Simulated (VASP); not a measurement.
A run of VASP 6.6.1 is set up as follows.

The input INCAR:

```
SYSTEM = Ca
ALGO = Normal
EDIFF = 1E-6
ENCUT = 500
GGA = PE
GGA_COMPAT = .False.
ISIF = 2
ISMEAR = -1
LASPH = .True.
LCHARG = .False.
LREAL = .False.
LWAVE = .False.
NBANDS = 11
NELM = 120
PREC = Accurate
SIGMA = 0.02
```

The input KPOINTS:

```
k-points
0
Gamma
  6 6 6
  0 0 0
```

Contents of POSCAR:

```
Ca
1.0
    0.0000000000      2.7501444825      2.7501444825
    2.7501444825      0.0000000000      2.7501444825
    2.7501444825      2.7501444825      0.0000000000
Ca
1
Direct
    0.0000000000      0.0000000000      0.0000000000
```

Potentials or basis: VASP PAW PBE potentials, release 64 (Ca_sv).

Run with:

```console
$ cat potpaw_PBE.64/Ca_sv/POTCAR > POTCAR
$ mpirun -np 1 vasp_std > vasp.out
```

Task: Predict the pressure.

Result: 0.0 GPa.

Task: Estimate the band gap on the k mesh.

Result: Zero (bands 5 and 6 overlap by 0.16 eV).

Timing: the PBE single point behind this took 3 s of wall time on one MPI rank of Intel Xeon 6975P-C (Granite Rapids). The host was shared with other jobs, which can slow a run.
